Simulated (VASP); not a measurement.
# CuAu (P4/mmm) in VASP: single point with PBEsol

Aim: the single point of CuAu with PBEsol.

Everything below comes from runs of VASP 6.6.1. Logs are shortened: lines on timing, memory, paths and dates and some standing lists are left out, and cuts for length are marked.

## Step 1: The cell of the first run

Symmetry: P4/mmm, No. 123, tetragonal system. The conventional cell has a = 2.834 Å, b = 2.834 Å, c = 3.538 Å, α = 90.00°, β = 90.00°, γ = 90.00°. Within 3.6 Å of Cu (site symmetry 4/mmm) lie 8 Au at 2.67 Å and 6 Cu at 2.83 to 3.54 Å. Au (site symmetry 4/mmm) has 8 Cu at 2.67 Å and 6 Au at 2.83 to 3.54 Å within 3.6 Å.

## Step 2: Single point, PBEsol

File POSCAR:

```
CuAu
1.0
    2.8342699442      0.0000000000      0.0000000000
    0.0000000000      2.8342699442      0.0000000000
    0.0000000000      0.0000000000      3.5383398490
Cu Au
1 1
Direct
    0.5000000000      0.5000000000      0.5000000000
    0.0000000000      0.0000000000      0.0000000000
```

File INCAR.step1:

```
ALGO = Normal ; EDIFF = 1E-7
ENCUT = 520 ; GGA = PS
ISIF = 2 ; ISMEAR = 0
LASPH = T ; LCHARG = T
LMAXMIX = 4 ; LREAL = F
LWAVE = F ; NBANDS = 18
NELM = 100 ; PREC = Accurate
SIGMA = 0.1
```

File KPOINTS.step1:

```
k-points
0
Gamma
  14 14 12
```

File INCAR.step2:

```
ALGO = Normal ; EDIFF = 1E-7
ENCUT = 520 ; GGA = PS
ICHARG = 11 ; ISIF = 2
ISMEAR = -5 ; LASPH = T
LCHARG = F ; LMAXMIX = 4
LORBIT = 11 ; LREAL = F
LWAVE = F ; NEDOS = 1001
NELM = 100 ; PREC = Accurate
SIGMA = 0.1
```

File KPOINTS.step2:

```
k-points
0
Gamma
  21 21 18
```

Potentials or basis: VASP PAW PBE potentials, release 64 (Cu, Au).

On the command line:

```sh
> cat potpaw_PBE.64/Cu/POTCAR potpaw_PBE.64/Au/POTCAR > POTCAR
> cp INCAR.step1 INCAR
> cp KPOINTS.step1 KPOINTS
> mpirun -np 1 vasp_std > vasp.out
> cp INCAR.step2 INCAR
> cp KPOINTS.step2 KPOINTS
> mpirun -np 1 vasp_std > vasp.out
```

OUTCAR:

```text
EDIFF = 1E-7
   ENCUT = 520
   GGA = PS
   ICHARG = 11
   ISIF = 2
   ISMEAR = -5
   LASPH = T
   LORBIT = 11
   LREAL = F
   NELM = 100
   PREC = Accurate

 ion  position               nearest neighbor table
   1  0.500  0.500  0.500-   2 2.67   2 2.67   2 2.67   2 2.67   2 2.67   2 2.67   2 2.67   2 2.67

   2  0.000  0.000  0.000-   1 2.67   1 2.67   1 2.67   1 2.67   1 2.67   1 2.67   1 2.67   1 2.67

  LATTYP: Found a simple tetragonal cell.
 ALAT       =     2.8342699442
 C/A-ratio  =     1.2484131429

  Lattice vectors:

 A1 = (   2.8342699442,   0.0000000000,   0.0000000000)
 A2 = (   0.0000000000,   2.8342699442,   0.0000000000)
 A3 = (   0.0000000000,   0.0000000000,   3.5383398490)

Analysis of symmetry for initial positions (statically):
=====================================================================
 Subroutine PRICEL returns:
 Original cell was already a primitive cell.

 Routine SETGRP: Setting up the symmetry group for a
 simple tetragonal supercell.

 Subroutine GETGRP returns: Found 16 space group operations
 (whereof 16 operations were pure point group operations)
 out of a pool of 16 trial point group operations.

The static configuration has the point symmetry D_4h.

Analysis of symmetry for dynamics (positions and initial velocities):
=====================================================================
 Subroutine PRICEL returns:
 Original cell was already a primitive cell.

 Routine SETGRP: Setting up the symmetry group for a
 simple tetragonal supercell.

 Subroutine GETGRP returns: Found 16 space group operations
 (whereof 16 operations were pure point group operations)
 out of a pool of 16 trial point group operations.

The dynamic configuration has the point symmetry D_4h.

 Subroutine INISYM returns: Found 16 space group operations
 (whereof 16 operations are pure point group operations),
 and found     1 'primitive' translations

----------------------------------------------------------------------------------------

                                     Primitive cell

  volume of cell :      28.4238

  direct lattice vectors                    reciprocal lattice vectors
     2.834269944  0.000000000  0.000000000     0.352824544  0.000000000  0.000000000
     0.000000000  2.834269944  0.000000000     0.000000000  0.352824544  0.000000000
     0.000000000  0.000000000  3.538339849     0.000000000  0.000000000  0.282618415

  length of vectors
     2.834269944  2.834269944  3.538339849     0.352824544  0.352824544  0.282618415

  position of ions in fractional coordinates (direct lattice)
     0.500000000  0.500000000  0.500000000
     0.000000000  0.000000000  0.000000000

  ion indices of the primitive-cell ions
   primitive index   ion index
                 1           1
                 2           2

----------------------------------------------------------------------------------------

 KPOINTS: k-points

Automatic generation of k-mesh.
 Grid dimensions read from file:
 generate k-points for:   21   21   18

 Generating k-lattice:

  Cartesian coordinates                     Fractional coordinates (reciprocal lattice)
     0.016801169  0.000000000  0.000000000     0.047619048  0.000000000  0.000000000
     0.000000000  0.016801169  0.000000000     0.000000000  0.047619048  0.000000000
     0.000000000  0.000000000  0.015701023     0.000000000  0.000000000  0.055555556

  Length of vectors
     0.016801169  0.016801169  0.015701023

  Shift w.r.t. Gamma in fractional coordinates (k-lattice)
     0.000000000  0.000000000  0.000000000

 TETIRR: Found  11889 inequivalent tetrahedra from    47628

 Subroutine IBZKPT returns following result:
 ===========================================

 Found    660 irreducible k-points:

 Following reciprocal coordinates:
            Coordinates               Weight
  0.000000  0.000000  0.000000      1.000000
  0.047619  0.000000  0.000000      4.000000
  0.095238  0.000000  0.000000      4.000000
  0.142857  0.000000  0.000000      4.000000
  0.190476  0.000000  0.000000      4.000000
  0.238095  0.000000  0.000000      4.000000
[... 16 lines left out ...]
  0.142857  0.095238  0.000000      8.000000
  0.190476  0.095238  0.000000      8.000000
 [... further k-points ...]
   k-points           NKPTS =    660   k-points in BZ     NKDIM =    660   number of bands    NBANDS=     15
   number of dos      NEDOS =   1001   number of ions     NIONS =      2
   total plane-waves  NPLWV =  16128
   dimension x,y,z NGX =    24 NGY =   24 NGZ =   28
   dimension x,y,z NGXF=    48 NGYF=   48 NGZF=   56
   ions per type =               1   1
   NGX,Y,Z   is equivalent  to a cutoff of  14.08, 14.08, 13.16 a.u.
   NGXF,Y,Z  is equivalent  to a cutoff of  28.15, 28.15, 26.31 a.u.
 SYSTEM =  unknown system
   PREC   = accura    normal or accurate (medium, high low for compatibility)
   ISTART =      0    job   : 0-new  1-cont  2-samecut
   ICHARG =     11    charge: 1-file 2-atom 10-const
   ISPIN  =      1    spin polarized calculation?
   LNONCOLLINEAR =      F non collinear calculations
   LSORBIT =      F    spin-orbit coupling
   LASPH  =      T    aspherical Exc in radial PAW
   ENCUT  =  520.0 eV  38.22 Ry    6.18 a.u.   5.27  5.27  6.58*2*pi/ulx,y,z
   NELM   =    100;   NELMIN=  2; NELMDL=  0     # of ELM steps
   EDIFF  = 0.1E-06   stopping-criterion for ELM
   LREAL  =      F    real-space projection
   EDIFFG = 0.1E-05   stopping-criterion for IOM
   NSW    =      0    number of steps for IOM
   IBRION =     -1    ionic relax: 0-MD 1-quasi-New 2-CG
   NFREE  =      0    steps in history (QN), initial steepest desc. (CG)
   ISIF   =      2    stress and relaxation
   ISYM   =      2    0-nonsym 1-usesym 2-fastsym
   POTIM  = 0.5000    time-step for ionic-motion
   TEBEG  =    0.0;   TEEND  =   0.0 temperature during run
   PSTRESS=    0.0 pullay stress
   NELECT =      22.0000    total number of electrons
   NUPDOWN=      -1.0000    fix difference up-down
   EMIN   =  10.00;   EMAX   =-10.00  energy-range for DOS
   EFERMI =   0.00;   METHOD = LEGACY
   ISMEAR =    -5;   SIGMA  =   0.10  broadening in eV -4-tet -1-fermi 0-gaus
   EFERMI_NEDOS =   21; number of points for ismear=-14 and -15
   IALGO  =     38    algorithm
   IMIX   =      4    mixing-type and parameters
     AMIX     =   0.40;   BMIX     =  1.00
     AMIX_MAG =   1.60;   BMIX_MAG =  1.00
  volume/ion in A,a.u.               =      14.21        95.91
  Fermi-wavevector in a.u.,A,eV,Ry     =   1.503102  2.840451 30.739848  2.259315
  Thomas-Fermi vector in A             =   2.614256
   LORBIT       =     11    0 simple, 1 ext, 2 COOP (PROOUT), +10 PAW based schemes
   GGA     = PS    functional components
   LHFCALC =     F    Hartree Fock is set to
   AEXX    =    0.0000 exact exchange contribution
   IVDW    =     0    specifies the selected vdW correction
   LEPSILON=     F    determine dielectric tensor
   LRPA    =     F    only Hartree local field effects (RPA)
 non-spin polarized calculation
 Fermi weights with tetrahedron method with Bloechl corrections
  energy-cutoff  :      520.00
  volume of cell :       28.42
 maximum number of plane-waves:       789
 NGX is ok and might be reduce to    24

 number of electron      21.9999991 magnetization

 Free energy of the ion-electron system (eV)
  ---------------------------------------------------
  ext. energy  EPLUGINS =         0.00000000
  ---------------------------------------------------
  free energy    TOTEN  =        -8.35694033 eV

  energy without entropy =       -8.35694033  energy(sigma->0) =       -8.35694033

 E-fermi :   8.9082     XC(G=0): -12.9770

 val. band max:        8.9815520868   @ k =   0.4286   0.1429   0.5000
 cond. band min:       8.8383276171   @ k =   0.0000   0.0000   0.2222
 fundamental gap:     -0.1432244697
 Fermi energy:         8.9082003890

 k-point     1 :       0.0000    0.0000    0.0000
  band No.  band energies     occupation
      1      -1.1358      2.00000
      2       2.2125      2.00000
      3       2.3326      2.00000
      4       4.6961      2.00000
      5       4.6961      2.00000
      6       5.6794      2.00000
      7       6.1016      2.00000
      8       6.7803      2.00000
      9       7.1873      2.00000
     10       7.4073      2.00000
     11       7.4073      2.00000
     12      11.6536      0.00000
     13      18.0421      0.00000
     14      18.3529      0.00000
     15      18.3529      0.00000

 k-point     2 :       0.0476    0.0000    0.0000
  band No.  band energies     occupation
      1      -1.0835      2.00000
      2       2.2401      2.00000
      3       2.3600      2.00000
      4       4.6694      2.00000
      5       4.7091      2.00000
      6       5.6594      2.00000
      7       6.1095      2.00000
      8       6.7752      2.00000
      9       7.1603      2.00000
     10       7.3278      2.00000
     11       7.3949      2.00000
     12      11.8020      0.00000
     13      17.6449      0.00000
     14      18.3976      0.00000
     15      18.4464      0.00000

 k-point     3 :       0.0952    0.0000    0.0000
  band No.  band energies     occupation
      1      -0.9285      2.00000
      2       2.3105      2.00000
      3       2.4519      2.00000
      4       4.5905      2.00000
      5       4.7475      2.00000
      6       5.6001      2.00000
      7       6.1305      2.00000
      8       6.7625      2.00000
      9       7.0852      2.00000
     10       7.1239      2.00000
     11       7.3580      2.00000
     12      12.2119      0.00000
     13      16.7456      0.00000
     14      18.4169      0.00000
     15      18.7210      0.00000

 k-point     4 :       0.1429    0.0000    0.0000
  band No.  band energies     occupation
      1      -0.6771      2.00000
      2       2.4040      2.00000
      3       2.6207      2.00000
      4       4.4637      2.00000
      5       4.8102      2.00000
      6       5.5050      2.00000
      7       6.1552      2.00000
      8       6.7508      2.00000
      9       6.8646      2.00000
     10       6.9764      2.00000
     11       7.2977      2.00000
     12      12.8130      0.00000
     13      15.6150      0.00000
     14      18.4200      0.00000
     15      19.1610      0.00000
[... 307 lines left out ...]
 k-point    22 :       0.0952    0.0952    0.0000
  band No.  band energies     occupation
      1      -0.7221      2.00000
      2       2.4416      2.00000
      3       2.5353      2.00000
      4       4.5303      2.00000
      5       4.7373      2.00000
      6       5.5019      2.00000
      7       6.1666      2.00000
      8       6.7537      2.00000
      9       6.8269      2.00000
     10       6.9884      2.00000
     11       7.4201      2.00000
     12      12.6886      0.00000
     13      16.7940      0.00000
     14      17.3708      0.00000
     15      18.7615      0.00000

 k-point    23 :       0.1429    0.0952    0.0000
  band No.  band energies     occupation
      1      -0.4720      2.00000
      2       2.5543      2.00000
      3       2.6807      2.00000
      4       4.4208      2.00000
      5       4.7591      2.00000
      6       5.3879      2.00000
      7       6.2011      2.00000
      8       6.6109      2.00000
      9       6.7495      2.00000
     10       6.8873      2.00000
     11       7.4051      2.00000
     12      13.2246      0.00000
     13      15.8871      0.00000
     14      17.4261      0.00000
     15      18.8447      0.00000

 k-point    24 :       0.1905    0.0952    0.0000
  band No.  band energies     occupation
      1      -0.1370      2.00000
      2       2.6674      2.00000
      3       2.9081      2.00000
      4       4.2621      2.00000
      5       4.7983      2.00000
      6       5.2452      2.00000
      7       6.2291      2.00000
      8       6.4192      2.00000
      9       6.7564      2.00000
     10       6.7780      2.00000
     11       7.3523      2.00000
     12      13.8975      0.00000
     13      14.6913      0.00000
     14      17.7333      0.00000
     15      19.0115      0.00000

 [... further k-points ...]
[... 5 lines left out ...]
  --------------------------------------------------------------------------------------
  -------------------------------------------------------------------------------------
  Total        0.1370421      0.1370421      0.1810147      0.0000000     -0.0000000      0.0000000
  in kB        7.7247202      7.7247202     10.2033403      0.0000000     -0.0000000      0.0000000
  external PRESSURE =       8.5509269 kB  Pullay stress =       0.0000000 kB

 VOLUME and BASIS-vectors are now :
 -----------------------------------------------------------------------------
  energy-cutoff  :      520.00
  volume of cell :       28.42
      direct lattice vectors                 reciprocal lattice vectors
     2.834269944  0.000000000  0.000000000     0.352824544  0.000000000  0.000000000
     0.000000000  2.834269944  0.000000000     0.000000000  0.352824544  0.000000000
     0.000000000  0.000000000  3.538339849     0.000000000  0.000000000  0.282618415

 POSITION                                       TOTAL-FORCE (eV/Angst)
 -----------------------------------------------------------------------------------
      1.41713      1.41713      1.76917         0.000000      0.000000      0.000000
      0.00000      0.00000      0.00000         0.000000      0.000000      0.000000
 -----------------------------------------------------------------------------------
    total drift:                                0.000000      0.000000     -0.000000

  FREE ENERGIE OF THE ION-ELECTRON SYSTEM (eV)
  ---------------------------------------------------
  free  energy   TOTEN  =        -8.3569403286 eV

  energy  without entropy=       -8.3569403286  energy(sigma->0) =       -8.35694033

 total charge

# of ion       s       p       d       tot
------------------------------------------
    1        0.390   0.342   9.219   9.950
    2        0.613   0.435   8.692   9.740
--------------------------------------------------
tot          1.003   0.777  17.911  19.690
```

Wall time 9.4 min (1 thread of AMD EPYC 7R43 (Zen 3), shared host); peak memory 0.4 GiB.

Results:

- Valence electrons inside the program's atomic spheres: Cu 9.95; Au 9.74

Levels at points of the mesh, in eV from the Fermi level:
| k point | band 9 | band 10 | band 11 | band 12 | band 13 | band 14 |
| --- | --- | --- | --- | --- | --- | --- |
| (0.00, 0.00, 0.00) | -1.72 | -1.50 | -1.50 | 2.75 | 9.13 | 9.44 |
| (0.00, 0.00, 0.50) | -2.48 | -2.48 | -2.32 | -2.11 | 14.06 | 14.42 |

Caveat: the PAW data sets were made with another functional, which shifts forces and pressure a little; spin-orbit coupling is left out, which moves the levels of the heavy elements.
